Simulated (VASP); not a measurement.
# Gd (Im-3m) in VASP: notebook, part 2 of 2

VASP 6.6.1. Earlier steps stand in the parts before.

## 3. Single point, PBE, collinear spin, ferromagnetic start (32.45 Å³/atom)

This run uses another cell than the first one, of 32.45 Å³/atom.

Input file INCAR:

```
SYSTEM = Gd
ALGO = Normal
EDIFF = 1E-6
ENCUT = 520
GGA = PE
ISIF = 2
ISMEAR = -1
ISPIN = 2
LASPH = .TRUE.
LCHARG = .FALSE.
LMAXMIX = 6
LORBIT = 11
LREAL = .FALSE.
LWAVE = .FALSE.
MAGMOM = 7
NBANDS = 19
NELM = 150
PREC = Accurate
SIGMA = 0.05
```

Input file KPOINTS:

```
k-points
0
G
  13 13 13
  0 0 0
```

Input file POSCAR:

```
Gd
1.0
   -2.0093921959      2.0093921959      2.0093921959
    2.0093921959     -2.0093921959      2.0093921959
    2.0093921959      2.0093921959     -2.0093921959
Gd
1
Direct
    0.0000000000      0.0000000000      0.0000000000
```

Potentials or basis: VASP PAW PBE potentials, release 64 (Gd).

Launch:

```bash
cat potpaw_PBE.64/Gd/POTCAR > POTCAR
mpirun -np 1 vasp_std > vasp.out
```

OUTCAR:

```text
SYSTEM = Gd
   EDIFF = 1E-6
   ENCUT = 520
   GGA = PE
   ISIF = 2
   ISMEAR = -1
   ISPIN = 2
   LASPH = .TRUE.
   LORBIT = 11
   LREAL = .FALSE.
   NELM = 150
   PREC = Accurate

 ion  position               nearest neighbor table
   1  0.000  0.000  0.000-

  LATTYP: Found a body centered cubic cell.
 ALAT       =     4.0187843918

  Lattice vectors:

 A1 = (  -2.0093921959,   2.0093921959,   2.0093921959)
 A2 = (   2.0093921959,  -2.0093921959,   2.0093921959)
 A3 = (   2.0093921959,   2.0093921959,  -2.0093921959)

Analysis of symmetry for initial positions (statically):
=====================================================================
 Subroutine PRICEL returns:
 Original cell was already a primitive cell.

 Routine SETGRP: Setting up the symmetry group for a
 body centered cubic supercell.

 Subroutine GETGRP returns: Found 48 space group operations
 (whereof 48 operations were pure point group operations)
 out of a pool of 48 trial point group operations.

The static configuration has the point symmetry O_h .

Analysis of symmetry for dynamics (positions and initial velocities):
[... 711 lines left out ...]

 k-point     1 :       0.0000    0.0000    0.0000
  band No.  band energies     occupation
      1     -38.9623      1.00000
      2     -16.7970      1.00000
      3     -16.7970      1.00000
      4     -16.7970      1.00000
      5      -1.1370      1.00000
      6       3.4492      0.00057
[... 517 lines left out ...]
     18      14.4380      0.00000
     19      14.9101      0.00000

 [... further k-points ...]

------------------------ aborting loop because EDIFF is reached ----------------------------------------

  FORCE on cell =-STRESS in cart. coord.  units (eV):
  Direction    XX          YY          ZZ          XY          YZ          ZX
  --------------------------------------------------------------------------------------
  -------------------------------------------------------------------------------------
  Total        0.1504933      0.1504933      0.1504933      0.0000000      0.0000000      0.0000000
  in kB        7.4297401      7.4297401      7.4297401      0.0000000      0.0000000      0.0000000
  external PRESSURE =       7.4297401 kB  Pullay stress =       0.0000000 kB

 VOLUME and BASIS-vectors are now :
 -----------------------------------------------------------------------------
  energy-cutoff  :      520.00
  volume of cell :       32.45
      direct lattice vectors                 reciprocal lattice vectors
    -2.009392196  2.009392196  2.009392196     0.000000000  0.248831463  0.248831463
     2.009392196 -2.009392196  2.009392196     0.248831463  0.000000000  0.248831463
     2.009392196  2.009392196 -2.009392196     0.248831463  0.248831463  0.000000000

 POSITION                                       TOTAL-FORCE (eV/Angst)
 -----------------------------------------------------------------------------------
      0.00000      0.00000      0.00000         0.000000     -0.000000     -0.000000
 -----------------------------------------------------------------------------------
    total drift:                                0.000000      0.000000      0.000000

  FREE ENERGIE OF THE ION-ELECTRON SYSTEM (eV)
  ---------------------------------------------------
  free  energy   TOTEN  =       -11.6195627442 eV

  energy  without entropy=      -11.6039289914  energy(sigma->0) =      -11.61174587

 total charge

# of ion       s       p       d       f       tot
--------------------------------------------------
    1        2.073   5.559   0.601   6.976  15.209

 magnetization (x)

# of ion       s       p       d       f       tot
--------------------------------------------------
    1        0.002  -0.057   0.247   6.824   7.016
```

stdout:

```text
POSCAR found type information on POSCAR Gd
 POSCAR found :  1 types and       1 ions
 scaLAPACK will be used
 LDA part: xc-table for (Slater+PW92), standard interpolation
 POSCAR, INCAR and KPOINTS ok, starting setup
 FFT: planning ... GRIDC
 FFT: planning ... GRID_SOFT
 FFT: planning ... GRID
 WAVECAR not read
 entering main loop
```

Run time: 5.4 min. Hardware: 1 thread of Oxide Virtual Turin-like, shared host; peak memory 0.21 GiB.

What came out:

- Free energy: -11.6196 eV
- Pressure: 0.7 GPa
- Net moment: 7.64 μB per cell
- Site moments: Gd +7.02 μB
- Valence electrons inside the program's atomic spheres: Gd 15.21

Caveat: spin-orbit coupling is left out, which moves the levels of the heavy elements; semilocal functionals describe open f shells poorly, which spoils levels, moments and volumes.

## 4. Single point, PBE, collinear spin, ferromagnetic start

This run uses another cell than the first one, of 33.12 Å³/atom.

Input file INCAR:

```
  PREC = Accurate
  ENCUT = 520
  EDIFF = 1E-6
  ISMEAR = -1
  SIGMA = 0.05
  LREAL = F
  LASPH = T
  NELM = 150
  ALGO = Normal
  ISIF = 2
  LWAVE = F
  LCHARG = T
  ISPIN = 2
  MAGMOM = 7
  LORBIT = 11
  LMAXMIX = 6
  GGA = PE
  LELF = T
  LVHAR = T
  NBANDS = 19
```

Input file KPOINTS:

```
regular mesh
0
Gamma
  13 13 13
```

Input file POSCAR:

```
Gd
1.0
   -2.0229695821      2.0229695821      2.0229695821
    2.0229695821     -2.0229695821      2.0229695821
    2.0229695821      2.0229695821     -2.0229695821
Gd
1
Direct
    0.0000000000      0.0000000000      0.0000000000
```

Launch:

```bash
cat potpaw_PBE.64/Gd/POTCAR > POTCAR
mpirun -np 1 vasp_std > vasp.out
```

It took 7.8 min on 1 thread of Oxide Virtual Turin-like, shared host; peak memory 0.21 GiB.

It converged, with:

| Property | Result |
| --- | --- |
| Free energy | -11.6214 eV |
| Pressure | 0.1 GPa |
| Net moment | 7.65 μB per cell |
| Site moments | Gd +7.01 μB |
| Valence electrons inside the program's atomic spheres | Gd 15.20 |

Levels at points of the mesh, in eV from the Fermi level:
Spin up:
| k point | band 10 | band 11 | band 12 | band 13 | band 14 | band 15 | band 16 | band 17 |
| --- | --- | --- | --- | --- | --- | --- | --- | --- |
| (0.00, 0.00, 0.00) | -4.82 | -4.82 | -4.80 | 1.28 | 1.28 | 1.28 | 3.52 | 3.52 |
Spin down:
| k point | band 2 | band 3 | band 4 | band 5 | band 6 | band 7 | band 8 | band 9 |
| --- | --- | --- | --- | --- | --- | --- | --- | --- |
| (0.00, 0.00, 0.00) | -19.93 | -19.93 | -19.93 | -4.19 | 0.35 | 0.35 | 0.35 | 0.65 |

Caveat: spin-orbit coupling is left out, which moves the levels of the heavy elements; semilocal functionals describe open f shells poorly, which spoils levels, moments and volumes. The state reached can hang on the start; a lower one may exist.

## 5. Single point, PBE, collinear spin, ferromagnetic start (33.78 Å³/atom)

This run uses another cell than the first one, of 33.78 Å³/atom.

Input file INCAR:

```
SYSTEM = Gd
  ALGO = Normal
  EDIFF = 1E-6
  ENCUT = 520
  GGA = PE
  ISIF = 2
  ISMEAR = -1
  ISPIN = 2
  LASPH = .True.
  LCHARG = .False.
  LMAXMIX = 6
  LORBIT = 11
  LREAL = .False.
  LWAVE = .False.
  MAGMOM = 7
  NBANDS = 19
  NELM = 150
  PREC = Accurate
  SIGMA = 0.05
```

Input file KPOINTS:

```
k-points
0
Gamma
  13 13 13
  0 0 0
```

Input file POSCAR:

```
Gd
1.0
   -2.0363671221      2.0363671221      2.0363671221
    2.0363671221     -2.0363671221      2.0363671221
    2.0363671221      2.0363671221     -2.0363671221
Gd
1
Direct
    0.0000000000      0.0000000000      0.0000000000
```

Potentials or basis: VASP PAW PBE potentials, release 64 (Gd).

Launch:

```bash
cat potpaw_PBE.64/Gd/POTCAR > POTCAR
mpirun -np 1 vasp_std > vasp.out
```

OUTCAR:

```text
SYSTEM = Gd
   EDIFF = 1E-6
   ENCUT = 520
   GGA = PE
   ISIF = 2
   ISMEAR = -1
   ISPIN = 2
   LASPH = .True.
   LORBIT = 11
   LREAL = .False.
   NELM = 150
   PREC = Accurate

 ion  position               nearest neighbor table
   1  0.000  0.000  0.000-

  LATTYP: Found a body centered cubic cell.
 ALAT       =     4.0727342442

  Lattice vectors:

 A1 = (  -2.0363671221,   2.0363671221,   2.0363671221)
 A2 = (   2.0363671221,  -2.0363671221,   2.0363671221)
 A3 = (   2.0363671221,   2.0363671221,  -2.0363671221)

Analysis of symmetry for initial positions (statically):
[... 1261 lines left out ...]
  Total       -0.0916441     -0.0916441     -0.0916441      0.0000000     -0.0000000      0.0000000
  in kB       -4.3469741     -4.3469741     -4.3469741      0.0000000     -0.0000000      0.0000000
  external PRESSURE =      -4.3469741 kB  Pullay stress =       0.0000000 kB

 VOLUME and BASIS-vectors are now :
 -----------------------------------------------------------------------------
  energy-cutoff  :      520.00
  volume of cell :       33.78
      direct lattice vectors                 reciprocal lattice vectors
    -2.036367122  2.036367122  2.036367122     0.000000000  0.245535294  0.245535294
     2.036367122 -2.036367122  2.036367122     0.245535294  0.000000000  0.245535294
     2.036367122  2.036367122 -2.036367122     0.245535294  0.245535294  0.000000000

 POSITION                                       TOTAL-FORCE (eV/Angst)
 -----------------------------------------------------------------------------------
      0.00000      0.00000      0.00000        -0.000000     -0.000000     -0.000000
 -----------------------------------------------------------------------------------
    total drift:                                0.000000      0.000000      0.000000

  FREE ENERGIE OF THE ION-ELECTRON SYSTEM (eV)
  ---------------------------------------------------
  free  energy   TOTEN  =       -11.6204138112 eV

  energy  without entropy=      -11.6025981496  energy(sigma->0) =      -11.61150598

 total charge

# of ion       s       p       d       f       tot
--------------------------------------------------
    1        2.071   5.562   0.578   6.982  15.192

 magnetization (x)

# of ion       s       p       d       f       tot
--------------------------------------------------
    1        0.002  -0.058   0.243   6.821   7.009
```

stdout:

```text
POSCAR found type information on POSCAR Gd
 POSCAR found :  1 types and       1 ions
 scaLAPACK will be used
 LDA part: xc-table for (Slater+PW92), standard interpolation
 POSCAR, INCAR and KPOINTS ok, starting setup
 FFT: planning ... GRIDC
 FFT: planning ... GRID_SOFT
 FFT: planning ... GRID
 WAVECAR not read
 entering main loop
```

It took 5.3 min on 1 thread of Oxide Virtual Turin-like, shared host; peak memory 0.21 GiB.

What came out:

* Free energy: -11.6204 eV
* Pressure: -0.4 GPa
* Net moment: 7.65 μB per cell
* Site moments: Gd +7.01 μB
* Valence electrons inside the program's atomic spheres: Gd 15.19

Caveat: spin-orbit coupling is left out, which moves the levels of the heavy elements; semilocal functionals describe open f shells poorly, which spoils levels, moments and volumes. The state reached can hang on the start; a lower one may exist.

## 6. Summary

| cell | gap on the mesh (eV) | pressure (GPa) | moment (μB) |
| --- | --- | --- | --- |
| a = 3.433 Å, angles 109.5°, 1 atom | none | 2.2 | 7.64 |
| a = 3.480 Å, angles 109.5°, 1 atom | none | 0.7 | 7.64 |
| a = 3.504 Å, angles 109.5°, 1 atom | none | 0.1 | 7.65 |
| a = 3.527 Å, angles 109.5°, 1 atom | none | -0.4 | 7.65 |

Alike in all rows: task single point; level PBE; potentials or basis VASP PAW PBE potentials, release 64 (Gd); spin collinear, ferromagnetic start; k mesh 13 × 13 × 13; cutoff (eV) 520; smearing fermi-dirac 0.05 eV.

Caveats: spin-orbit coupling is left out, which moves the levels of the heavy elements; semilocal functionals describe open f shells poorly, which spoils levels, moments and volumes.

Total energies depend on the potentials used, so only differences within one code and one set of settings carry meaning.
